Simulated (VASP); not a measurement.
# Mg2Si (Fm-3m) in VASP: elastic constants with PBEsol

Aim: the elastic constants of Mg2Si with PBEsol.

Program: VASP 6.6.1. These are calculated values, not measurements. Logs are shortened: lines on timing, memory, paths and dates and some standing lists are left out, and cuts for length are marked.

## 1. The cell of the first run

The structure is cubic, space group Fm-3m (No. 225). Conventional cell: a = 6.194 Å, b = 6.194 Å, c = 6.194 Å, α = 90.00°, β = 90.00°, γ = 90.00°. Within 3.5 Å of Mg (site symmetry -43m) lie 4 Si at 2.68 Å and 6 Mg at 3.10 Å. Within 3.5 Å of Si (site symmetry m-3m) lie 8 Mg at 2.68 Å.

## 2. Elastic constants, PBEsol

INCAR reads:

```
PREC = Accurate ; ENCUT = 600
EDIFF = 1E-8 ; ISMEAR = -1
SIGMA = 0.1 ; LREAL = False
LASPH = True ; NELM = 120
ALGO = Normal ; ISIF = 3
LWAVE = False ; LCHARG = False
GGA = PS ; NBANDS = 11
IBRION = 6 ; NFREE = 2
POTIM = 0.015 ; NSW = 1
GGA_COMPAT = False
```

KPOINTS reads:

```
Automatic mesh
0
Gamma
  12 12 12
```

POSCAR reads:

```
Mg2Si
1.0
    0.0000000000      3.0970818914      3.0970818914
    3.0970818914      0.0000000000      3.0970818914
    3.0970818914      3.0970818914      0.0000000000
Mg Si
2 1
Direct
    0.2500000000      0.2500000000      0.2500000000
    0.7500000000      0.7500000000      0.7500000000
    0.0000000000      0.0000000000      0.0000000000
```

Potentials or basis: VASP PAW PBE potentials, release 64 (Mg, Si).

On the command line:

```
cat potpaw_PBE.64/Mg/POTCAR potpaw_PBE.64/Si/POTCAR > POTCAR
mpirun -np 1 vasp_std > vasp.out
```

OUTCAR:

```text
PREC = Accurate
   ENCUT = 600
   EDIFF = 1E-8
   ISMEAR = -1
   LREAL = False
   LASPH = True
   NELM = 120
   ISIF = 3
   GGA = PS
   IBRION = 6
   NFREE = 2
   POTIM = 0.015
   NSW = 1

 ion  position               nearest neighbor table
   1  0.250  0.250  0.250-   3 2.68   3 2.68   3 2.68   3 2.68   2 3.10   2 3.10   2 3.10   2 3.10
                             2 3.10   2 3.10
   2  0.750  0.750  0.750-   3 2.68   3 2.68   3 2.68   3 2.68   1 3.10   1 3.10   1 3.10   1 3.10
                             1 3.10   1 3.10
   3  0.000  0.000  0.000-   2 2.68   2 2.68   2 2.68   1 2.68   1 2.68   1 2.68   2 2.68   1 2.68

  LATTYP: Found a face centered cubic cell.
 ALAT       =     6.1941637828

  Lattice vectors:

 A1 = (   0.0000000000,   3.0970818914,   3.0970818914)
 A2 = (   3.0970818914,   0.0000000000,   3.0970818914)
 A3 = (   3.0970818914,   3.0970818914,   0.0000000000)

Analysis of symmetry for initial positions (statically):
=====================================================================
 Subroutine PRICEL returns:
 Original cell was already a primitive cell.

 Routine SETGRP: Setting up the symmetry group for a
 face centered cubic supercell.

 Subroutine GETGRP returns: Found 48 space group operations
 (whereof 48 operations were pure point group operations)
 out of a pool of 48 trial point group operations.

The static configuration has the point symmetry O_h .

Analysis of symmetry for dynamics (positions and initial velocities):
=====================================================================
 Subroutine PRICEL returns:
 Original cell was already a primitive cell.

 Routine SETGRP: Setting up the symmetry group for a
 face centered cubic supercell.

 Subroutine GETGRP returns: Found 48 space group operations
 (whereof 48 operations were pure point group operations)
 out of a pool of 48 trial point group operations.

The dynamic configuration has the point symmetry O_h .

 Subroutine INISYM returns: Found 48 space group operations
 (whereof 48 operations are pure point group operations),
 and found     1 'primitive' translations

----------------------------------------------------------------------------------------

                                     Primitive cell

  volume of cell :      59.4139

  direct lattice vectors                    reciprocal lattice vectors
     0.000000000  3.097081891  3.097081891    -0.161442292  0.161442292  0.161442292
     3.097081891  0.000000000  3.097081891     0.161442292 -0.161442292  0.161442292
     3.097081891  3.097081891  0.000000000     0.161442292  0.161442292 -0.161442292

  length of vectors
     4.379935215  4.379935215  4.379935215     0.279626253  0.279626253  0.279626253

  position of ions in fractional coordinates (direct lattice)
     0.250000000  0.250000000  0.250000000
     0.750000000  0.750000000  0.750000000
     0.000000000  0.000000000  0.000000000

  ion indices of the primitive-cell ions
   primitive index   ion index
                 1           1
                 2           2
                 3           3

----------------------------------------------------------------------------------------

 KPOINTS: Automatic mesh

Automatic generation of k-mesh.
 Grid dimensions read from file:
 generate k-points for:   12   12   12

[... 117 lines left out ...]
  --------------------------------------------------------------------------------------
  -------------------------------------------------------------------------------------
  Total        1.4824583      1.4824583      1.4824583      0.0000000      0.0000000      0.0000000
  in kB       39.9765230     39.9765230     39.9765230      0.0000000      0.0000000      0.0000000
  external PRESSURE =      39.9765230 kB  Pullay stress =       0.0000000 kB
[... 92 lines left out ...]
  FREE ENERGIE OF THE ION-ELECTRON SYSTEM (eV)
  ---------------------------------------------------
  free  energy   TOTEN  =        -9.6015646852 eV

  energy  without entropy=       -9.5950570812  energy(sigma->0) =       -9.59831088

[... ionic steps 4 to 14 ...]

--------------------------------------- Ionic step       15  -------------------------------------------

 number of electron       8.0000000 magnetization

------------------------ aborting loop because EDIFF is reached ----------------------------------------
[... 69 lines left out ...]
--------------------------------------- Ionic step       17  -------------------------------------------

 number of electron       8.0000000 magnetization

 Free energy of the ion-electron system (eV)
  ---------------------------------------------------
  ext. energy  EPLUGINS =         0.00000000
  ---------------------------------------------------
  free energy    TOTEN  =        -9.62895709 eV

  energy without entropy =       -9.62267460  energy(sigma->0) =       -9.62581585

 E-fermi :   4.1250     XC(G=0):  -9.1350

 val. band max:        4.0585865422   @ k =   0.0000   0.5000   0.5000
 cond. band min:       4.2465956999   @ k =   0.4167   0.4167   0.0000
 fundamental gap:      0.1880091577
 Fermi energy:         4.1250346444

 k-point     1 :       0.0000    0.0000    0.0000
  band No.  band energies     occupation
      1      -5.4312      2.00000
      2       4.0223      1.47283
      3       4.0223      1.47283
      4       4.0227      1.47112
      5       6.2864      0.00000
      6       6.6750      0.00000
      7       6.6752      0.00000
      8       6.6752      0.00000
      9       9.7245      0.00000
     10       9.7249      0.00000
     11      11.2598      0.00000
[... 309 lines left out ...]
 k-point    24 :      -0.4167    0.1667    0.0000
  band No.  band energies     occupation
      1      -3.7055      2.00000
      2      -0.7164      2.00000
      3       1.8423      2.00000
      4       2.9750      1.99998
      5       5.6726      0.00000
      6       7.2967      0.00000
      7       7.4342      0.00000
      8       9.7970      0.00000
      9      10.6831      0.00000
     10      11.1144      0.00000
     11      12.0815      0.00000

 [... further k-points ...]

------------------------ aborting loop because EDIFF is reached ----------------------------------------

  FORCE on cell =-STRESS in cart. coord.  units (eV):
  Direction    XX          YY          ZZ          XY          YZ          ZX
  --------------------------------------------------------------------------------------
  -------------------------------------------------------------------------------------
  Total        1.4829012      1.4848903      1.4848903      0.0000000     -0.0000000      0.0000000
  in kB       39.9884642     40.0421046     40.0421046      0.0000000     -0.0000000      0.0000000
  external PRESSURE =      40.0242245 kB  Pullay stress =       0.0000000 kB
[... 18 lines left out ...]
  FREE ENERGIE OF THE ION-ELECTRON SYSTEM (eV)
  ---------------------------------------------------
  free  energy   TOTEN  =        -9.6289570917 eV

  energy  without entropy=       -9.6226745997  energy(sigma->0) =       -9.62581585

 INTERNAL STRAIN TENSORS FROM STRAINED CELLS
 ============================================

 INTERNAL STRAIN TENSOR FOR ION    1 for displacements in x,y,z  (eV/Angst):
          X           Y           Z          XY          YZ          ZX
  --------------------------------------------------------------------------------
  x     0.00000     0.00000     0.00000    -0.00000    -3.09434    -0.00000
  y     0.00000    -0.00000     0.00000    -0.00000     0.00000    -3.09452
  z    -0.00000    -0.00000     0.00000    -3.09457    -0.00000    -0.00000

 INTERNAL STRAIN TENSORS FROM DISPLACED ATOMS
 ============================================

 INTERNAL STRAIN TENSOR FOR ION    1 for displacements in x,y,z  (eV/Angst):
          X           Y           Z          XY          YZ          ZX
  --------------------------------------------------------------------------------
  x     0.00000     0.00000     0.00000     0.00000    -3.08128     0.00000
  y    -0.00000     0.00000    -0.00000     0.00000     0.00000    -3.08128
  z     0.00000     0.00000     0.00000    -3.08128     0.00000     0.00000

 INTERNAL STRAIN TENSOR FOR ION    3 for displacements in x,y,z  (eV/Angst):
          X           Y           Z          XY          YZ          ZX
  --------------------------------------------------------------------------------
  x     0.00000     0.00000     0.00000     0.00000     0.00000     0.00000
  y     0.00000     0.00000     0.00000     0.00000     0.00000     0.00000
  z     0.00000     0.00000     0.00000     0.00000     0.00000     0.00000

 Eigenvectors and eigenvalues of the dynamical matrix
 ----------------------------------------------------

   1 f  =    9.431391 THz    59.259178 2PiTHz  314.597342 cm-1    39.005082 meV
             X         Y         Z           dx          dy          dz
      1.548541  1.548541  1.548541     0.000000   -0.427893    0.000000
      4.645623  4.645623  4.645623    -0.000000   -0.427893   -0.000000
      0.000000  0.000000  0.000000     0.000000    0.796125    0.000000
[... 43 lines left out ...]
   9 f/i=    0.000058 THz     0.000364 2PiTHz    0.001934 cm-1     0.000240 meV
             X         Y         Z           dx          dy          dz
      1.548541  1.548541  1.548541     0.000000    0.000000    0.562945
      4.645623  4.645623  4.645623     0.000000    0.000000    0.562945
      0.000000  0.000000  0.000000     0.000000    0.000000    0.605132

--------------------------------------------------------------------------------------------------------

 ELASTIC MODULI CONTR FROM IONIC RELAXATION (kBar)
 Direction    XX          YY          ZZ          XY          YZ          ZX
 --------------------------------------------------------------------------------
 XX          -0.0000     -0.0000     -0.0000     -0.0000      0.0000     -0.0000
 YY          -0.0000     -0.0000     -0.0000     -0.0000      0.0000     -0.0000
 ZZ          -0.0000     -0.0000     -0.0000     -0.0000      0.0000     -0.0000
 XY          -0.0000     -0.0000     -0.0000    -72.5857      0.0000     -0.0000
 YZ           0.0000      0.0000      0.0000      0.0000    -72.5857      0.0000
 ZX          -0.0000     -0.0000     -0.0000     -0.0000      0.0000    -72.5857
 --------------------------------------------------------------------------------

 TOTAL ELASTIC MODULI (kBar)
 Direction    XX          YY          ZZ          XY          YZ          ZX
 --------------------------------------------------------------------------------
 XX        1346.8867    348.0664    348.0664     -0.0000      0.0000     -0.0000
 YY         348.0664   1346.8867    348.0664      0.0000     -0.0000     -0.0000
 ZZ         348.0664    348.0664   1346.8867     -0.0000      0.0000     -0.0000
 XY          -0.0000      0.0000     -0.0000    505.0025      0.0000     -0.0000
 YZ           0.0000     -0.0000      0.0000      0.0000    505.0025      0.0000
 ZX          -0.0000     -0.0000     -0.0000     -0.0000      0.0000    505.0025
 --------------------------------------------------------------------------------
```

Run time: 15 min. Hardware: 1 thread of Intel Xeon 6975P-C (Granite Rapids), shared host; peak memory 0.73 GiB.

Results:

| Item | Value |
| --- | --- |
| Elastic constants C11, C12, C44 | 139, 39, 51 GPa |
| Voigt bulk modulus | 72 GPa |
| Highest phonon frequency at Γ | 315 cm⁻¹ |

Phonon frequencies in cm⁻¹ (negative: imaginary):
```
              q point                    frequencies
(0.000, 0.000, 0.000)  0 0 0 281 281 281 315 315 315
```

Elastic tensor in Voigt notation (GPa, in the Cartesian axes of the cell as first typed):
```
139  39  39   0   0   0
 39 139  39   0   0   0
 39  39 139   0   0   0
  0   0   0  51   0   0
  0   0   0   0  51   0
  0   0   0   0   0  51
```

Clamped-ion elastic tensor (GPa):
```
139  39  39   0   0   0
 39 139  39   0   0   0
 39  39 139   0   0   0
  0   0   0  58   0   0
  0   0   0   0  58   0
  0   0   0   0   0  58
```

Pressure term: the cell is under a pressure of 4.0 GPa, the mean of the first three numbers on the first "in kB" line of OUTCAR. By convention, VASP's IBRION = 6 tables give the curvature of the energy in logarithmic strain, while the moduli and stability follow from the slopes of stress against strain. In a stressed cell the two differ by the pressure in the nine constants of the upper-left block (C11, C12, …, C33). So 4.0 GPa was added to those nine, and the others, such as C44, are unchanged. That makes C11 139 GPa in place of 135, and the Voigt bulk modulus 72 GPa in place of 68. The table in the OUTCAR excerpt is as VASP printed it.

Caveat: the cell is under stress, which shifts elastic constants; the PAW data sets were made with another functional, which shifts forces and pressure a little.
